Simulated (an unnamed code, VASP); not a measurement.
**Two plane-wave programs on Ir**

The input INCAR:

```
SYSTEM = Ir
PREC = Accurate
ENCUT = 560
EDIFF = 1E-6
ISMEAR = 0
SIGMA = 0.15
LREAL = .FALSE.
LASPH = .TRUE.
NELM = 120
ALGO = Normal
ISIF = 2
LWAVE = .FALSE.
LCHARG = .TRUE.
LELF = .TRUE.
LVHAR = .TRUE.
NBANDS = 14
GGA_COMPAT = .FALSE.
```

Contents of KPOINTS:

```
Automatic mesh
0
G
  22 22 22
  0 0 0
```

The input POSCAR:

```
Ir
1.0
    0.0000000000      2.2236066789      1.3990933224
    2.2236066789      0.0000000000      1.3990933224
    2.2236066789      2.2236066789      0.0000000000
Ir
1
Direct
    0.0000000000      0.0000000000      0.0000000000
```

Input for the unnamed code:

```yaml
crystal:
  lattice:
    - [0.0, 2.2236066789, 1.3990933224]
    - [2.2236066789, 0.0, 1.3990933224]
    - [2.2236066789, 2.2236066789, 0.0]
  atoms:
    - { symbol: Ir, position: [0.0, 0.0, 0.0] }
basis:
  ecutwfc: 420
kpoints:
  mp_grid: { grid: [22, 22, 22] }
hamiltonian:
  xc: lda
  pseudopotentials: { kind: paw, paw: { folder: soft_1 } }
scf:
  occupations: { method: gaussian, width: 0.15 }
output:
  forces: true
  stress: true
  eigenvalues: true
```

Alike in both runs: task single point; functional LDA; k mesh 22 × 22 × 22; occupations gaussian, width 0.15 eV; no spin polarisation.

|  | VASP | unnamed code |
| --- | --- | --- |
| version | VASP 6.6.1 | unnamed code |
| potentials or method | VASP PAW LDA potentials, release 64 (Ir_sv_GW) | scalar-relativistic, plane waves, PAW |
| plane-wave cutoff (eV) | 560 | 420 |
| valence electrons in the cell | 17 | 17 |

```tsv
	VASP	unnamed code	unnamed code less VASP
gap on the k mesh at the Fermi level (eV)	none	none	-
pressure (GPa)	10.6	11.0	+0.38
traceless stress, the component that is largest in VASP (GPa)	-24.93	-25.30	-0.366
```

The unnamed code warns that its potentials were made for another functional, while VASP's fit it. LDA's correlation is that of Perdew and Zunger in VASP and of Perdew and Wang (1992) in the unnamed code. A gap of «none» marks a metal or a gap that the smearing closes.

Spin-orbit coupling is off throughout.

Time and hardware:

|  | unnamed code | VASP |
| --- | --- | --- |
| wall time | 7.8 s | not given |
| run on | 1 thread | 1 core |
| processor | Intel Xeon Platinum 8223CL (Skylake/Cascade Lake) | Intel Xeon Platinum 8488C (Sapphire Rapids) |
| launch command | `dft run input.yaml --threads 1 --pin off --max-ram 2048MiB --backend cpu --events-out ev --progress --plain --runs-dir out` | `mpirun -np 1 vasp_std > vasp.out` |

Each time is that of a single run on a host shared with other jobs, which can slow it. A time includes anything else that the run computed. The unnamed code was a development build. These times show the scale of the cost.
